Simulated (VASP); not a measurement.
Runs of VASP 6.6.1 on S. The structure is that of space group P4_2/mnm (No. 136), or close to it. The cells are those of the table. 

| task | level | cell | k mesh | cutoff (eV) | smearing | gap on the mesh (eV) | pressure (GPa) | largest force (eV/Å) |
| --- | --- | --- | --- | --- | --- | --- | --- | --- |
| electric field gradients | PBE | a = 5.395, b = 5.395, c = 2.803 Å, 4 atoms | 4 × 4 × 6 | 400 | gaussian 0.1 eV | none | 14.3 | 4.10 |
| single point | PBE+D4 | a = 5.678, b = 5.678, c = 2.950 Å, 4 atoms | 4 × 4 × 6 | 500 | fermi-dirac 0.1 eV | none | 0.1 | 0.59 |
| single point | PBEsol | a = 5.678, b = 5.678, c = 2.950 Å, 4 atoms | 4 × 4 × 6 | 500 | gaussian 0.1 eV | none | -0.6 | 0.52 |
| single point | PBE | a = 5.678, b = 5.678, c = 2.950 Å, 4 atoms | 4 × 4 × 6 | 500 | gaussian 0.058 eV | none | 1.7 | 0.57 |
| single point | PBE | a = 5.678, b = 5.678, c = 2.950 Å, 4 atoms | 4 × 4 × 6 | 500 | methfessel-paxton 0.0680285 eV | none | 1.7 | 0.56 |
| single point | PBE | a = 5.678, b = 5.678, c = 2.950 Å, 4 atoms | 4 × 3 × 2 | 500 | gaussian 0.1 eV | none | (a) | 0.17 |

Alike in all rows: potentials or basis VASP PAW PBE potentials, release 64 (S); no spin polarisation.

Q: Estimate the missing entries.

A: (a) 3.5.

Caveats: some runs use coarse meshes; this functional lacks dispersion, which holds the molecules together, so the pressure and a relaxed volume are unreliable (at least some runs); forces of over 1 eV/Å act on the atoms, so gaps and moduli don't describe the material at rest (at least some runs); the PAW data sets were made with another functional, which shifts forces and pressure a little (at least some runs).

A gap of «none» marks levels without a gap at the run's occupations.

Cost: 6 timed runs behind this (inputs of 4 atoms) needed 18 to 45 s of wall time each (median 31 s), on one MPI rank of Intel Xeon Platinum 8259CL (Skylake/Cascade Lake). Of these: PBE single point (3 runs), 18 to 32 s each; PBE+D4 single point, 32 s; PBEsol single point, 45 s. Launch command: `mpirun -np 1 vasp_std > vasp.out`. Each time covers all that its run computed. The hosts were shared, so the times are rough.
